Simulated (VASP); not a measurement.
# Ga2AsP (R3m) in VASP: a series of runs, part 2 of 2

VASP 6.6.1.

### 4 Single point, PBEsol

File INCAR:

```
SYSTEM = Ga2AsP
PREC = Accurate
ENCUT = 500
EDIFF = 1E-6
ISMEAR = 0
SIGMA = 0.05
LREAL = .False.
LASPH = .True.
NELM = 120
ALGO = Normal
ISIF = 2
LWAVE = .False.
LCHARG = .True.
GGA = PS
LELF = .True.
LVHAR = .True.
NBANDS = 26
GGA_COMPAT = .False.
```

File KPOINTS:

```
Automatic mesh
0
Gamma
  12 12 12
  0 0 0
```

File POSCAR:

```
Ga2AsP
1.0
    1.9334085811      1.1162539647      6.6294296226
   -1.9334085811      1.1162539647      6.6294296226
    0.0000000000     -2.2325079295      6.6294296225
Ga P As
2 1 1
Direct
    0.9975557000      0.9975557000      0.9975557000
    0.5024910400      0.5024910400      0.5024910400
    0.6250197800      0.6250197800      0.6250197800
    0.1249334700      0.1249334700      0.1249334700
```

Potentials or basis: VASP PAW PBE potentials, release 64 (Ga_d, P, As).

On the command line:

```bash
$ cat potpaw_PBE.64/Ga_d/POTCAR potpaw_PBE.64/P/POTCAR potpaw_PBE.64/As/POTCAR > POTCAR
$ mpirun -np 1 vasp_std > vasp.out
```

OUTCAR:

```text
SYSTEM = Ga2AsP
   PREC = Accurate
   ENCUT = 500
   EDIFF = 1E-6
   ISMEAR = 0
   LREAL = .False.
   LASPH = .True.
   NELM = 120
   ISIF = 2
   GGA = PS

 ion  position               nearest neighbor table
   1  0.998  0.998  0.998-   3 2.36   3 2.36   3 2.36   4 2.53
   2  0.502  0.502  0.502-   4 2.40   4 2.40   4 2.40   3 2.44
   3  0.625  0.625  0.625-   1 2.36   1 2.36   1 2.36   2 2.44
   4  0.125  0.125  0.125-   2 2.40   2 2.40   2 2.40   1 2.53

  LATTYP: Found a trigonal (rhomboedric) cell.
 ALAT       =     6.9952432964
 COS(alpha) =     0.8472181968

  Lattice vectors:

 A1 = (   1.9334085811,   1.1162539647,   6.6294296226)
 A2 = (  -1.9334085811,   1.1162539647,   6.6294296226)
 A3 = (   0.0000000000,  -2.2325079295,   6.6294296225)

Analysis of symmetry for initial positions (statically):
=====================================================================
 Subroutine PRICEL returns:
 Original cell was already a primitive cell.

 Routine SETGRP: Setting up the symmetry group for a
 trigonal (rhombohedral) supercell.

 Subroutine GETGRP returns: Found  6 space group operations
 (whereof  6 operations were pure point group operations)
 out of a pool of 12 trial point group operations.

The static configuration has the point symmetry C_3v.

Analysis of symmetry for dynamics (positions and initial velocities):
=====================================================================
 Subroutine PRICEL returns:
 Original cell was already a primitive cell.

 Routine SETGRP: Setting up the symmetry group for a
 trigonal (rhombohedral) supercell.

 Subroutine GETGRP returns: Found  6 space group operations
 (whereof  6 operations were pure point group operations)
 out of a pool of 12 trial point group operations.

The dynamic configuration has the point symmetry C_3v.

[... 119 lines left out ...]
   IALGO  =     38    algorithm
   IMIX   =      4    mixing-type and parameters
     AMIX     =   0.40;   BMIX     =  1.00
     AMIX_MAG =   1.60;   BMIX_MAG =  1.00
  volume/ion in A,a.u.               =      21.46       144.83
  Fermi-wavevector in a.u.,A,eV,Ry     =   1.225381  2.315633 20.429929  1.501557
  Thomas-Fermi vector in A             =   2.360421
   LORBIT       =      0    0 simple, 1 ext, 2 COOP (PROOUT), +10 PAW based schemes
   GGA     = PS    functional components
   LHFCALC =     F    Hartree Fock is set to
   AEXX    =    0.0000 exact exchange contribution
   IVDW    =     0    specifies the selected vdW correction
   LEPSILON=     F    determine dielectric tensor
   LRPA    =     F    only Hartree local field effects (RPA)
 non-spin polarized calculation
 Gauss-broadening in eV      SIGMA  =   0.05
  energy-cutoff  :      500.00
  volume of cell :       85.84
 maximum number of plane-waves:      2197
 NGX is ok and might be reduce to    54
   NGX = 25   NGY = 25   NGZ = 25

 number of electron      35.9999998 magnetization

 Free energy of the ion-electron system (eV)
  ---------------------------------------------------
  ext. energy  EPLUGINS =         0.00000000
  ---------------------------------------------------
  free energy    TOTEN  =       -18.91045235 eV

  energy without entropy =      -18.91045235  energy(sigma->0) =      -18.91045235

 E-fermi :   4.5811     XC(G=0):  -9.8826

 val. band max:        4.3092381370   @ k =   0.0000   0.0000   0.0000
 cond. band min:       5.1229621933   @ k =   0.0000   0.0000   0.0000
 fundamental gap:      0.8137240562
 Fermi energy:         4.5810894723

 k-point     1 :       0.0000    0.0000    0.0000
  band No.  band energies     occupation
      1     -10.6374      2.00000
      2     -10.5900      2.00000
      3     -10.5900      2.00000
      4     -10.5107      2.00000
      5     -10.5107      2.00000
      6     -10.4728      2.00000
[... 685 lines left out ...]
     25      11.5982      0.00000
     26      12.7201      0.00000

 [... further k-points ...]

------------------------ aborting loop because EDIFF is reached ----------------------------------------

  FORCE on cell =-STRESS in cart. coord.  units (eV):
  Direction    XX          YY          ZZ          XY          YZ          ZX
  --------------------------------------------------------------------------------------
  -------------------------------------------------------------------------------------
  Total        1.2766998      1.2766998     -2.6656805     -0.0000000      0.0000000      0.0000000
  in kB       23.8278749     23.8278749    -49.7513206     -0.0000000      0.0000000      0.0000000
  external PRESSURE =      -0.6985236 kB  Pullay stress =       0.0000000 kB

 VOLUME and BASIS-vectors are now :
 -----------------------------------------------------------------------------
  energy-cutoff  :      500.00
  volume of cell :       85.84
      direct lattice vectors                 reciprocal lattice vectors
     1.933408581  1.116253965  6.629429623     0.258610624  0.149308914  0.050280847
    -1.933408581  1.116253965  6.629429623    -0.258610624  0.149308914  0.050280847
     0.000000000 -2.232507930  6.629429623     0.000000000 -0.298617827  0.050280847

 POSITION                                       TOTAL-FORCE (eV/Angst)
 -----------------------------------------------------------------------------------
      0.00000     -0.00000     19.83968         0.000000     -0.000000      0.269047
      0.00000     -0.00000      9.99369         0.000000     -0.000000      0.402884
      0.00000     -0.00000     12.43057         0.000000      0.000000     -0.305809
      0.00000     -0.00000      2.48471         0.000000      0.000000     -0.366121
 -----------------------------------------------------------------------------------
    total drift:                                0.000000     -0.000000     -0.000471

  FREE ENERGIE OF THE ION-ELECTRON SYSTEM (eV)
  ---------------------------------------------------
  free  energy   TOTEN  =       -18.9104523547 eV

  energy  without entropy=      -18.9104523547  energy(sigma->0) =      -18.91045235
```

OSZICAR:

```text
N       E                     dE             d eps       ncg     rms          rms(c)
DAV:   1     0.231935760142E+03    0.23194E+03   -0.16897E+04 10088   0.194E+03
DAV:   2     0.838524163633E+01   -0.22355E+03   -0.21492E+03 10656   0.418E+02
DAV:   3    -0.185246521652E+02   -0.26910E+02   -0.26547E+02 12170   0.119E+02
DAV:   4    -0.193802401845E+02   -0.85559E+00   -0.85302E+00 11618   0.220E+01
DAV:   5    -0.194006081288E+02   -0.20368E-01   -0.20346E-01 12696   0.320E+00    0.505E+00
DAV:   6    -0.189809372797E+02    0.41967E+00   -0.64023E-01 14072   0.133E+01    0.293E+00
DAV:   7    -0.189134113033E+02    0.67526E-01   -0.29279E-01 12406   0.365E+00    0.104E+00
DAV:   8    -0.189104183785E+02    0.29929E-02   -0.50701E-02 12218   0.279E+00    0.198E-01
DAV:   9    -0.189103410472E+02    0.77331E-04   -0.58087E-03 13562   0.117E+00    0.977E-02
DAV:  10    -0.189103723906E+02   -0.31343E-04   -0.58877E-04 11638   0.240E-01    0.468E-02
DAV:  11    -0.189104545855E+02   -0.82195E-04   -0.15084E-04 12284   0.738E-02    0.148E-02
DAV:  12    -0.189104503181E+02    0.42673E-05   -0.17845E-05 12230   0.469E-02    0.907E-03
DAV:  13    -0.189104522657E+02   -0.19476E-05   -0.43728E-06  9806   0.142E-02    0.136E-03
DAV:  14    -0.189104523547E+02   -0.89010E-07   -0.65111E-07  6912   0.851E-03
   1 F= -.18910452E+02 E0= -.18910452E+02  d E =-.481414E-17
```

stdout:

```text
POSCAR found type information on POSCAR GaP As
 POSCAR found :  3 types and       4 ions
 scaLAPACK will be used
 -----------------------------------------------------------------------------
|                                                                             |
|                                                                             |
|     You enforced a specific xc type in the INCAR file but a different       |
|     I HOPE YOU KNOW WHAT YOU ARE DOING!                                     |
|                                                                             |
 -----------------------------------------------------------------------------

 LDA part: xc-table for (Slater+PW92), standard interpolation
 POSCAR, INCAR and KPOINTS ok, starting setup
 FFT: planning ... GRIDC
 FFT: planning ... GRID_SOFT
 FFT: planning ... GRID
 WAVECAR not read
 entering main loop
```

Run time: 29 min. Hardware: 1 thread of Oxide Virtual Turin-like, shared host; peak memory 0.64 GiB.

What came out:

| Quantity | Value |
| --- | --- |
| Free energy | -18.9105 eV |
| Pressure | -0.1 GPa |
| Largest force | 0.403 eV/Å |
| Band gap on the k mesh | 0.81 eV |

Forces in eV/Å, atoms in the order of the input:
```
Ga   0.000  0.000  0.269
Ga   0.000  0.000  0.403
P    0.000  0.000 -0.306
As   0.000  0.000 -0.366
```

Levels at points of the mesh, in eV from the valence-band top:
| k point | band 16 | band 17 | band 18 | band 19 | band 20 | band 21 |
| --- | --- | --- | --- | --- | --- | --- |
| (0.00, 0.00, 0.00) | -0.33 | 0.00 | 0.00 | 0.81 | 1.44 | 3.31 |
| (0.50, 0.00, 0.00) | -3.32 | -2.38 | -1.90 | 1.94 | 2.41 | 4.03 |
| (0.50, 0.50, 0.00) | -2.75 | -1.36 | -1.32 | 0.89 | 1.19 | 1.59 |
| (0.50, 0.50, 0.50) | -1.00 | -0.35 | -0.35 | 1.63 | 2.11 | 4.30 |

Caveat: the stress differs along the axes, from -5 to 2 GPa; the PAW data sets were made with another functional, which shifts forces and pressure a little. A k mesh can miss the band edges.

### 5 Overview

```csv
cell,gap on the mesh (eV),pressure (GPa),largest force (eV/Å)
"a = 6.237 Å, angles 38.9°, 4 atoms",0.15,3.5,2.57
"a = 6.503 Å, angles 36.2°, 4 atoms",0.54,0.6,1.00
"a = 6.995 Å, angles 32.1°, 4 atoms",0.81,-0.1,0.40
```

Alike in all rows: task single point; level PBEsol; potentials or basis VASP PAW PBE potentials, release 64 (Ga_d, P, As); no spin polarisation; k mesh 12 × 12 × 12; cutoff (eV) 500; smearing gaussian 0.05 eV.

Caveats: the PAW data sets were made with another functional, which shifts forces and pressure a little; semilocal functionals underestimate gaps, and a narrow one can read as zero (at least some runs); the stress differs along the axes, from -8 to 25 GPa (at least some runs); the stress differs along the axes, from -4 to 11 GPa (at least some runs); the stress differs along the axes, from -5 to 2 GPa (at least some runs).

Absolute energies hang on the potentials; compare differences alone.
